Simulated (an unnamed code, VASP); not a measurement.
Sn2Bi3O3: VASP beside the unnamed code

Contents of INCAR:

```
SYSTEM = Sn2Bi3O3
PREC = Accurate
ENCUT = 600
EDIFF = 1E-6
ISMEAR = 0
SIGMA = 0.2
LREAL = .False.
LASPH = .True.
NELM = 60
ALGO = Normal
ISIF = 3
LWAVE = .False.
LCHARG = .False.
GGA = PE
IBRION = 2
NSW = 36
EDIFFG = -0.08
```

The input KPOINTS:

```
Automatic mesh
0
Gamma
  4 4 4
  0 0 0
```

Contents of POSCAR:

```
Sn2Bi3O3
1.0
   -2.9474144900      2.9474144900      5.5856133700
    2.9474144900     -2.9474144900      5.5856133700
    2.9474144900      2.9474144900     -5.5856133700
Sn Bi O
2 3 3
Direct
    0.3521022000      0.3521022000      0.0000000000
    0.6478978000      0.6478978000      0.0000000000
    0.7500000000      0.2500000000      0.5000000000
    0.2500000000      0.7500000000      0.5000000000
    0.0000000000      0.0000000000      0.0000000000
    0.8183761700      0.8183761700      0.0000000000
    0.1816238300      0.1816238300      0.0000000000
    0.5000000000      0.5000000000      0.0000000000
```

Input for the unnamed code:

```yaml
crystal:
  lattice:
    - [-2.94741449, 2.94741449, 5.58561337]
    - [2.94741449, -2.94741449, 5.58561337]
    - [2.94741449, 2.94741449, -5.58561337]
  atoms:
    - { symbol: Sn, position: [0.3521022, 0.3521022, 0.0] }
    - { symbol: Sn, position: [0.6478978, 0.6478978, 0.0] }
    - { symbol: Bi, position: [0.75, 0.25, 0.5] }
    - { symbol: Bi, position: [0.25, 0.75, 0.5] }
    - { symbol: Bi, position: [0.0, 0.0, 0.0] }
    - { symbol: O, position: [0.81837617, 0.81837617, 0.0] }
    - { symbol: O, position: [0.18162383, 0.18162383, 0.0] }
    - { symbol: O, position: [0.5, 0.5, 0.0] }
basis:
  ecutwfc: 420
kpoints:
  mp_grid: { grid: [4, 4, 4] }
hamiltonian:
  xc: pbe
scf:
  occupations: { method: gaussian, width: 0.2 }
  lower_state_search: "off"
output:
  forces: true
  stress: true
  eigenvalues: true
relax:
  adjacent_minimum: "off"
  f_tol: 0.08
  max_steps: 16
  cell: { stress_tol: 0.8 }
```

Alike in both runs: task relaxation of cell and atoms; functional PBE; k mesh 4 × 4 × 4; occupations gaussian, width 0.2 eV; no spin polarisation.

```csv
,VASP,unnamed code
version,VASP 6.6.1,unnamed code
potentials or method,"VASP PAW PBE potentials, release 64 (Sn_d, Bi_d, O)","scalar-relativistic, plane waves, PAW"
plane-wave cutoff (eV),600,420
valence electrons in the cell,91,91
```

|  | VASP | unnamed code | unnamed code less VASP |
| --- | --- | --- | --- |
| gap on the k mesh at the Fermi level, each at its own relaxed structure (eV) | none | none | - |
| relaxed volume (Å³/atom) | 25.41 | 25.39 | -0.024 |
| relaxed length of the cell vector where the two differ most in proportion (Å) | 7.841 | 7.833 | -0.0077 |

A gap of «none» marks a metal or a gap that the smearing closes.

The k mesh is coarse, so the values compare programs but aren't converged. Spin-orbit coupling is off throughout.

Cost of the runs:

- unnamed code: 43 s of wall time on 1 thread of an AMD EPYC 9R45 (Zen 5), started by `dft run input.yaml --threads 1 --pin off --max-ram 2560MiB --backend cpu --events-out ev --progress --plain --runs-dir out`.

Each run was timed once on a shared host, so it is rough. The unnamed code's time covers its whole relaxation, of 10 steps. The unnamed code was a development build. These times show the scale of the cost.
